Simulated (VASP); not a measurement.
Ta3F2: single point with PBE

Ta3F2:

```
CELL_PARAMETERS angstrom
2.93457 0.00000 0.00000
-1.46729 2.54142 0.00000
0.00000 0.00000 10.65567
ATOMIC_POSITIONS crystal
Ta 0.66667 0.33333 0.76452
Ta 0.33333 0.66667 0.23548
Ta 0.00000 0.00000 0.00000
F 0.33333 0.66667 0.62943
F 0.66667 0.33333 0.37057
```

- Program: VASP 6.6.1
- Task: single point
- Functional: PBE
- Potentials or basis: VASP PAW PBE potentials, release 64 (Ta_pv, F)
- Cutoff: 600 eV
- k mesh: 6 × 6 × 2
- Occupations: gaussian, width 0.2 eV
- Spin: no spin polarisation

| Property | Result |
| --- | --- |
| Pressure | 0.3 GPa |
| Largest force | 0.051 eV/Å |
| Band gap on the k mesh | zero (an odd number of electrons rules out a gap without spin polarisation) |

Forces in eV/Å, atoms in the order of the input:
```
Ta   0.000  0.000  0.051
Ta   0.000  0.000 -0.051
Ta   0.000  0.000  0.000
F    0.000  0.000 -0.035
F    0.000  0.000  0.035
```

Stress tensor (GPa, compression positive):
```
0.19 0.00 0.00
0.00 0.19 0.00
0.00 0.00 0.56
```

Levels at points of the mesh, in eV from the Fermi level:
| k point | band 21 | band 22 | band 23 | band 24 | band 25 | band 26 |
| --- | --- | --- | --- | --- | --- | --- |
| (0.00, 0.00, 0.00) | -0.95 | -0.47 | 0.27 | 0.27 | 0.50 | 0.50 |
| (0.50, 0.00, 0.00) | -2.65 | -1.10 | -0.83 | 0.23 | 1.26 | 2.84 |
| (0.00, 0.00, 0.50) | -0.93 | -0.47 | 0.27 | 0.27 | 0.49 | 0.49 |
| (0.50, 0.00, 0.50) | -2.65 | -1.07 | -0.83 | 0.24 | 1.26 | 2.85 |

Run time: 38 s on 1 thread of Intel Xeon 8481C (shared host), peak memory 0.23 GiB.

Caveat: the k points lie up to 0.41 Å⁻¹ apart, too coarse for converged energies and pressures of a metal; spin-orbit coupling is left out, which moves the levels of the heavy elements.
